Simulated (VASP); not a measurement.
Input of a VASP 6.6.1 run:

Contents of INCAR:

```
ALGO     = Normal         # electronic algorithm
EDIFF    = 1E-6           # SCF threshold, eV
ENCUT    = 520            # plane-wave cutoff, eV
GGA      = PE             # functional
GGA_COMPAT= F            
ISIF     = 2              # what is computed and relaxed
ISMEAR   = -1             # smearing method
LASPH    = T              # aspherical terms in the spheres
LCHARG   = F              # write CHGCAR
LREAL    = Auto         
LWAVE    = F              # write WAVECAR
NBANDS   = 88             # bands
NELECT   = 138.0        
NELM     = 120            # most SCF steps
PREC     = Accurate       # precision mode
SIGMA    = 0.01           # smearing width, eV
```

The input KPOINTS:

```
k-points
0
Gamma
  1 1 1
```

File POSCAR:

```
Al14GaN16
1.0
    6.2595139100      0.0000000600      0.0000000000
   -3.1297570100      5.4208980300      0.0000000000
    0.0000000000      0.0000000000     10.0348065900
Ga N Al
1 16 14
Direct
    0.1648310429      0.3356877215      0.4983036648
    0.3369851962      0.1635362468      0.5134930282
    0.1556462303      0.3448683050      0.1860920990
    0.3342356734      0.1662777338      0.9315258614
    0.1618249195      0.3386950909      0.7039647438
    0.3353582706      0.6755860497      0.4371899292
    0.1552120760      0.8148988534      0.1860489799
    0.3396507582      0.6703419570      0.9437098472
    0.1599633841      0.8164374659      0.6972861890
    0.8249297919      0.1651575586      0.4371863626
    0.6856144675      0.3453003629      0.1860474756
    0.8301700053      0.1608616338      0.9437103772
    0.6840777643      0.3405521395      0.6972842109
    0.8335592752      0.6669581663      0.4428362868
    0.6665852797      0.8339267531      0.1965485939
    0.8304876130      0.6700243337      0.9415863668
    0.6668272946      0.8336874417      0.6883436914
    0.3354460951      0.1650715503      0.7282788518
    0.1698382609      0.3306741585      1.0050168265
    0.3222882341      0.6635910506      0.2401412075
    0.1643542208      0.8295989068      0.5016512551
    0.3335709366      0.6660154732      0.7553218143
    0.1691221067      0.8391385111      1.0050500281
    0.8369218739      0.1782247682      0.2401382756
    0.6709185076      0.3361626278      0.5016477084
    0.8345008523      0.1669446828      0.7553217166
    0.6613749697      0.3313903919      1.0050494650
    0.8379983470      0.6625120518      0.2416696227
    0.6661332878      0.8343828983      0.4925469207
    0.8345359848      0.6659782752      0.7533149450
    0.6671200792      0.8333920566      1.0046119419
```

Potentials or basis: VASP PAW PBE potentials, release 64 (Ga_d, N, Al).

Run with:

```console
$ cat potpaw_PBE.64/Ga_d/POTCAR potpaw_PBE.64/N/POTCAR potpaw_PBE.64/Al/POTCAR > POTCAR
$ mpirun -np 1 vasp_gam > vasp.out
```

**Question.** Predict the largest force.

**Answer.** 0.029 eV/Å.

Forces in eV/Å, atoms in the order of the input:
```
Ga   0.016 -0.009 -0.017
N   -0.009  0.005 -0.007
N   -0.002  0.001  0.016
N    0.001  0.000  0.005
N   -0.006  0.003  0.028
N   -0.001  0.011 -0.008
N   -0.001 -0.002  0.007
N   -0.001  0.003 -0.005
N   -0.002  0.004  0.001
N   -0.010 -0.005 -0.008
N    0.001  0.002  0.007
N   -0.003 -0.001 -0.005
N   -0.004  0.000  0.001
N    0.001 -0.001 -0.002
N   -0.003  0.002  0.009
N    0.002 -0.001 -0.001
N   -0.002  0.001  0.004
Al   0.008 -0.005 -0.002
Al  -0.001  0.001 -0.018
Al   0.010  0.001  0.010
Al   0.000  0.001  0.004
Al   0.000 -0.008 -0.006
Al  -0.001  0.002 -0.009
Al   0.004 -0.009  0.010
Al  -0.001  0.000  0.004
Al   0.007  0.004 -0.006
Al  -0.003  0.000 -0.009
Al  -0.008  0.004  0.008
Al   0.002 -0.001 -0.005
Al   0.006 -0.003 -0.002
Al  -0.003  0.002 -0.004
```

Caveat: the k points lie up to 1.16 Å⁻¹ apart, too coarse for converged energies, forces and pressures; the cell carries a net charge on a neutralising background, which shifts energy and pressure.

Run time: the PBE single point behind this (31 atoms in its input) took 52 s (wall time) on one MPI rank of Intel Xeon 8481C. The host was shared with other jobs, which can slow a run.
